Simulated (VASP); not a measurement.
A run of VASP 6.6.1 is set up as follows.

The input INCAR:

```
PREC = Accurate ; ENCUT = 520
EDIFF = 1E-6 ; ISMEAR = 0
SIGMA = 0.15 ; LREAL = False
LASPH = True ; NELM = 80
ALGO = Fast ; ISIF = 2
LWAVE = False ; LCHARG = False
GGA = PE ; NBANDS = 11
```

Contents of KPOINTS:

```
Automatic mesh
0
Gamma
  14 14 14
```

Contents of POSCAR:

```
Sr
1.0
    0.0000000000      2.9206560000      3.2857380000
    2.9206560000      0.0000000000      3.2857380000
    2.9206560000      2.9206560000      0.0000000000
Sr
1
Direct
    0.0000000000      0.0000000000      0.0000000000
```

Potentials or basis: VASP PAW PBE potentials, release 64 (Sr_sv).

The run is started by

```bash
$ cat potpaw_PBE.64/Sr_sv/POTCAR > POTCAR
$ mpirun -np 1 vasp_std > vasp.out
```

Question: Estimate the band gap on the k mesh.

Answer: Zero (bands 5 and 6 overlap by 0.12 eV).

Question: Estimate the pressure.

Answer: -0.3 GPa.

Stress tensor (GPa, compression positive):
```
 0.08  0.00  0.00
 0.00  0.08  0.00
 0.00  0.00 -0.94
```

Caveat: the cell differs from its parent crystal (strain -0.040 along x and y, +0.080 along z).

The PBE single point behind this took 5.7 min (wall time) on one MPI rank of Intel Xeon 8259CL. The host was shared with other jobs, which can slow a run.
